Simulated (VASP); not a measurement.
# InSb2As3 (R-3m) in VASP: single point with PBE

Aim: the single point of InSb2As3 with PBE.

Everything below comes from runs of VASP 6.6.1. Logs are shortened: lines on timing, memory, paths and dates and some standing lists are left out, and cuts for length are marked.

## Step 1: The cell of the first run

It takes space group R-3m (No. 166, trigonal). Conventional cell: a = 6.211 Å, b = 6.211 Å, c = 12.824 Å, α = 90.00°, β = 90.00°, γ = 120.00°. Within 3.7 Å of In (site symmetry -3m) lie 6 As at 2.79 Å and 6 Sb at 3.62 Å. Within 4.2 Å of Sb (site symmetry 3m) lie 9 As at 3.17 to 3.52 Å and 4 Sb at 3.33 to 3.71 Å and 3 In at 3.62 Å. As (site symmetry 2/m) has 2 In at 2.79 Å and 4 As at 3.11 Å and 6 Sb at 3.17 to 3.52 Å within 3.7 Å.

The cell was generated, and may not be a known phase.

## Step 2: Single point, PBE

File INCAR:

```
PREC = Accurate
ENCUT = 500
EDIFF = 1E-6
ISMEAR = 0
SIGMA = 0.2
LREAL = F
LASPH = T
NELM = 120
ALGO = Normal
ISIF = 2
LWAVE = F
LCHARG = F
GGA = PE
NBANDS = 28
GGA_COMPAT = F
```

File KPOINTS:

```
Automatic mesh
0
Gamma
  3 3 3
```

File POSCAR:

```
InSb2As3
1.0
    3.1052721527      1.7928297132      4.2747231109
   -3.1052721527      1.7928297132      4.2747231109
    0.0000000000     -3.5856594265      4.2747231109
In Sb As
1 2 3
Direct
    0.0000000000      0.0000000000      0.0000000000
    0.6296758273      0.6296758273      0.6296758273
    0.3703241727      0.3703241727      0.3703241727
    0.0000000000      0.0000000000      0.5000000000
    0.5000000000      0.0000000000      0.0000000000
    0.0000000000      0.5000000000      0.0000000000
```

Potentials or basis: VASP PAW PBE potentials, release 64 (In_d, Sb, As).

Run with:

```sh
$ cat potpaw_PBE.64/In_d/POTCAR potpaw_PBE.64/Sb/POTCAR potpaw_PBE.64/As/POTCAR > POTCAR
$ mpirun -np 1 vasp_std > vasp.out
```

OUTCAR:

```text
PREC = Accurate
   ENCUT = 500
   EDIFF = 1E-6
   ISMEAR = 0
   LREAL = F
   LASPH = T
   NELM = 120
   ISIF = 2
   GGA = PE

 ion  position               nearest neighbor table
   1  0.000  0.000  0.000-   4 2.79   4 2.79   6 2.79   5 2.79   6 2.79   5 2.79   3 3.62   2 3.62
                             3 3.62   2 3.62   3 3.62   2 3.62
   2  0.630  0.630  0.630-   4 3.17   5 3.17   6 3.17   3 3.33   1 3.62   1 3.62   1 3.62   3 3.71
                             3 3.71   3 3.71
   3  0.370  0.370  0.370-   4 3.17   5 3.17   6 3.17   2 3.33   1 3.62   1 3.62   1 3.62   2 3.71
                             2 3.71   2 3.71
   4  0.000  0.000  0.500-   1 2.79   1 2.79   3 3.17   2 3.17
   5  0.500  0.000  0.000-   1 2.79   1 2.79   3 3.17   2 3.17
   6  0.000  0.500  0.000-   1 2.79   1 2.79   3 3.17   2 3.17

  LATTYP: Found a trigonal (rhomboedric) cell.
 ALAT       =     5.5794454203
 COS(alpha) =     0.3804915051

  Lattice vectors:

 A1 = (   3.1052721527,   1.7928297132,   4.2747231109)
 A2 = (  -3.1052721527,   1.7928297132,   4.2747231109)
 A3 = (   0.0000000000,  -3.5856594265,   4.2747231109)

Analysis of symmetry for initial positions (statically):
=====================================================================
 Subroutine PRICEL returns:
 Original cell was already a primitive cell.

 Routine SETGRP: Setting up the symmetry group for a
 trigonal (rhombohedral) supercell.

 Subroutine GETGRP returns: Found 12 space group operations
 (whereof 12 operations were pure point group operations)
 out of a pool of 12 trial point group operations.

The static configuration has the point symmetry D_3d.

Analysis of symmetry for dynamics (positions and initial velocities):
=====================================================================
 Subroutine PRICEL returns:
 Original cell was already a primitive cell.

 Routine SETGRP: Setting up the symmetry group for a
 trigonal (rhombohedral) supercell.

 Subroutine GETGRP returns: Found 12 space group operations
 (whereof 12 operations were pure point group operations)
 out of a pool of 12 trial point group operations.

The dynamic configuration has the point symmetry D_3d.

 Subroutine INISYM returns: Found 12 space group operations
 (whereof 12 operations are pure point group operations),
 and found     1 'primitive' translations

----------------------------------------------------------------------------------------

                                     Primitive cell

  volume of cell :     142.7901

  direct lattice vectors                    reciprocal lattice vectors
     3.105272153  1.792829713  4.274723111     0.161016483  0.092962910  0.077977760
    -3.105272153  1.792829713  4.274723111    -0.161016483  0.092962910  0.077977760
     0.000000000 -3.585659426  4.274723111     0.000000000 -0.185925819  0.077977760

  length of vectors
     5.579445420  5.579445420  5.579445420     0.201615826  0.201615826  0.201615826

  position of ions in fractional coordinates (direct lattice)
     0.000000000  0.000000000  0.000000000
     0.629675827  0.629675827  0.629675827
     0.370324173  0.370324173  0.370324173
     0.000000000  0.000000000  0.500000000
     0.500000000  0.000000000  0.000000000
     0.000000000  0.500000000  0.000000000

  ion indices of the primitive-cell ions
   primitive index   ion index
                 1           1
                 2           2
                 3           3
                 4           4
                 5           5
                 6           6

----------------------------------------------------------------------------------------

 KPOINTS: Automatic mesh

Automatic generation of k-mesh.
 Grid dimensions read from file:
 generate k-points for:    3    3    3

 Generating k-lattice:

  Cartesian coordinates                     Fractional coordinates (reciprocal lattice)
     0.053672161  0.030987637  0.025992587     0.333333333  0.000000000  0.000000000
    -0.053672161  0.030987637  0.025992587     0.000000000  0.333333333  0.000000000
     0.000000000 -0.061975273  0.025992587     0.000000000  0.000000000  0.333333333

  Length of vectors
     0.067205275  0.067205275  0.067205275

  Shift w.r.t. Gamma in fractional coordinates (k-lattice)
     0.000000000  0.000000000  0.000000000

 Subroutine IBZKPT returns following result:
 ===========================================

 Found      6 irreducible k-points:

 Following reciprocal coordinates:
            Coordinates               Weight
  0.000000  0.000000  0.000000      1.000000
  0.333333 -0.000000  0.000000      6.000000
  0.333333  0.333333  0.000000      6.000000
 -0.333333  0.333333  0.000000      6.000000
  0.333333  0.333333  0.333333      2.000000
 -0.333333  0.333333  0.333333      6.000000
   k-points           NKPTS =      6   k-points in BZ     NKDIM =      6   number of bands    NBANDS=     28
   number of dos      NEDOS =    301   number of ions     NIONS =      6
   total plane-waves  NPLWV =  74088
   dimension x,y,z NGX =    42 NGY =   42 NGZ =   42
   dimension x,y,z NGXF=    84 NGYF=   84 NGZF=   84
   ions per type =               1   2   3
   NGX,Y,Z   is equivalent  to a cutoff of  12.51, 12.51, 12.51 a.u.
   NGXF,Y,Z  is equivalent  to a cutoff of  25.03, 25.03, 25.03 a.u.
 SYSTEM =  unknown system
   PREC   = accura    normal or accurate (medium, high low for compatibility)
   ISTART =      0    job   : 0-new  1-cont  2-samecut
   ICHARG =      2    charge: 1-file 2-atom 10-const
   ISPIN  =      1    spin polarized calculation?
   LNONCOLLINEAR =      F non collinear calculations
   LSORBIT =      F    spin-orbit coupling
   LASPH  =      T    aspherical Exc in radial PAW
   ENCUT  =  500.0 eV  36.75 Ry    6.06 a.u.  10.17 10.17 10.17*2*pi/ulx,y,z
   NELM   =    120;   NELMIN=  2; NELMDL= -5     # of ELM steps
   EDIFF  = 0.1E-05   stopping-criterion for ELM
   LREAL  =      F    real-space projection
[... 7 lines left out ...]
   TEBEG  =    0.0;   TEEND  =   0.0 temperature during run
   PSTRESS=    0.0 pullay stress
   NELECT =      38.0000    total number of electrons
   NUPDOWN=      -1.0000    fix difference up-down
   EMIN   =  10.00;   EMAX   =-10.00  energy-range for DOS
   EFERMI =   0.00;   METHOD = LEGACY
   ISMEAR =     0;   SIGMA  =   0.20  broadening in eV -4-tet -1-fermi 0-gaus
   EFERMI_NEDOS =   21; number of points for ismear=-14 and -15
   IALGO  =     38    algorithm
   IMIX   =      4    mixing-type and parameters
     AMIX     =   0.40;   BMIX     =  1.00
     AMIX_MAG =   1.60;   BMIX_MAG =  1.00
  volume/ion in A,a.u.               =      23.80       160.60
  Fermi-wavevector in a.u.,A,eV,Ry     =   1.053020  1.989920 15.086842  1.108852
  Thomas-Fermi vector in A             =   2.188126
   LORBIT       =      0    0 simple, 1 ext, 2 COOP (PROOUT), +10 PAW based schemes
   GGA     = PE    functional components
   LHFCALC =     F    Hartree Fock is set to
   AEXX    =    0.0000 exact exchange contribution
   IVDW    =     0    specifies the selected vdW correction
   LEPSILON=     F    determine dielectric tensor
   LRPA    =     F    only Hartree local field effects (RPA)
 non-spin polarized calculation
 Gauss-broadening in eV      SIGMA  =   0.20
  energy-cutoff  :      500.00
  volume of cell :      142.79
 maximum number of plane-waves:      3637
 NGX is ok and might be reduce to    42

 number of electron      38.0000012 magnetization

 Free energy of the ion-electron system (eV)
  ---------------------------------------------------
  ext. energy  EPLUGINS =         0.00000000
  ---------------------------------------------------
  free energy    TOTEN  =       -22.04380068 eV

  energy without entropy =      -21.95262444  energy(sigma->0) =      -21.99821256

 E-fermi :   6.9325     XC(G=0): -10.2665

 val. band max:        6.8780946338   @ k =   0.3333   0.3333   0.0000
 cond. band min:       6.9591045795   @ k =  -0.3333   0.3333   0.3333
 fundamental gap:      0.0810099457
 Fermi energy:         6.9325220234

 k-point     1 :       0.0000    0.0000    0.0000
  band No.  band energies     occupation
      1      -7.8966      2.00000
      2      -7.8966      2.00000
      3      -7.8380      2.00000
      4      -7.7292      2.00000
      5      -7.7292      2.00000
      6      -6.4207      2.00000
[... 20 lines left out ...]
     27      12.8137      0.00000
     28      13.4904      0.00000

 k-point     2 :       0.3333   -0.0000    0.0000
  band No.  band energies     occupation
      1      -7.8974      2.00000
      2      -7.8853      2.00000
      3      -7.8048      2.00000
      4      -7.7313      2.00000
      5      -7.7302      2.00000
      6      -5.8585      2.00000
[... 20 lines left out ...]
     27      11.6530      0.00000
     28      13.7686      0.00000

 k-point     3 :       0.3333    0.3333    0.0000
  band No.  band energies     occupation
      1      -7.8961      2.00000
      2      -7.8485      2.00000
      3      -7.7963      2.00000
      4      -7.7357      2.00000
      5      -7.7295      2.00000
      6      -5.6772      2.00000
[... 20 lines left out ...]
     27      11.1367      0.00000
     28      12.2536      0.00000

 k-point     4 :      -0.3333    0.3333    0.0000
  band No.  band energies     occupation
      1      -7.8952      2.00000
      2      -7.8550      2.00000
      3      -7.7948      2.00000
      4      -7.7341      2.00000
      5      -7.7312      2.00000
      6      -5.0296      2.00000
[... 20 lines left out ...]
     27      11.5149      0.00000
     28      11.5291      0.00000

 k-point     5 :       0.3333    0.3333    0.3333
  band No.  band energies     occupation
      1      -7.8490      2.00000
      2      -7.8490      2.00000
      3      -7.7939      2.00000
      4      -7.7336      2.00000
      5      -7.7336      2.00000
      6      -5.8444      2.00000
[... 20 lines left out ...]
     27      12.0652      0.00000
     28      12.0652      0.00000

 k-point     6 :      -0.3333    0.3333    0.3333
  band No.  band energies     occupation
      1      -7.8584      2.00000
      2      -7.8491      2.00000
      3      -7.7919      2.00000
      4      -7.7361      2.00000
      5      -7.7320      2.00000
      6      -5.1546      2.00000
[... 20 lines left out ...]
     27      11.0704      0.00000
     28      11.8126      0.00000

------------------------ aborting loop because EDIFF is reached ----------------------------------------

  FORCE on cell =-STRESS in cart. coord.  units (eV):
  Direction    XX          YY          ZZ          XY          YZ          ZX
  --------------------------------------------------------------------------------------
  -------------------------------------------------------------------------------------
  Total        0.6683582      0.6683582      0.3385805      0.0000000     -0.0000000     -0.0000000
  in kB        7.4993204      7.4993204      3.7990459      0.0000000     -0.0000000     -0.0000000
  external PRESSURE =       6.2658956 kB  Pullay stress =       0.0000000 kB

 VOLUME and BASIS-vectors are now :
 -----------------------------------------------------------------------------
  energy-cutoff  :      500.00
  volume of cell :      142.79
      direct lattice vectors                 reciprocal lattice vectors
     3.105272153  1.792829713  4.274723111     0.161016483  0.092962910  0.077977760
    -3.105272153  1.792829713  4.274723111    -0.161016483  0.092962910  0.077977760
     0.000000000 -3.585659426  4.274723111     0.000000000 -0.185925819  0.077977760

 POSITION                                       TOTAL-FORCE (eV/Angst)
 -----------------------------------------------------------------------------------
      0.00000      0.00000      0.00000        -0.000000     -0.000000      0.000000
      0.00000     -0.00000      8.07507        -0.000000     -0.000000      0.074676
      0.00000     -0.00000      4.74910        -0.000000      0.000000     -0.074676
      0.00000     -1.79283      2.13736         0.000000     -0.000000      0.000000
      1.55264      0.89641      2.13736        -0.000000     -0.000000      0.000000
     -1.55264      0.89641      2.13736        -0.000000     -0.000000      0.000000
 -----------------------------------------------------------------------------------
    total drift:                                0.000000      0.000000     -0.000000

  FREE ENERGIE OF THE ION-ELECTRON SYSTEM (eV)
  ---------------------------------------------------
  free  energy   TOTEN  =       -22.0438006804 eV

  energy  without entropy=      -21.9526244410  energy(sigma->0) =      -21.99821256
```

Wall time 25 s (1 thread of Intel Xeon (Emerald Rapids), shared host); peak memory 0.25 GiB.

Results:

```
Free energy            : -22.0438 eV
Pressure               : 0.6 GPa
Largest force          : 0.075 eV/Å
Band gap on the k mesh : zero (bands 19 and 20 overlap by 2.94 eV)
```

Forces in eV/Å, atoms in the order of the input:
```
In   0.000  0.000  0.000
Sb   0.000  0.000  0.075
Sb   0.000  0.000 -0.075
As   0.000  0.000  0.000
As   0.000  0.000  0.000
As   0.000  0.000  0.000
```

Stress tensor (GPa, compression positive):
```
0.75 0.00 0.00
0.00 0.75 0.00
0.00 0.00 0.38
```

Caveat: the k points lie up to 0.42 Å⁻¹ apart, too coarse for converged energies and pressures of a metal; spin-orbit coupling is left out, which moves the levels of the heavy elements.

The gap in the log of VASP goes by the Fermi energy; the results here count the filled bands.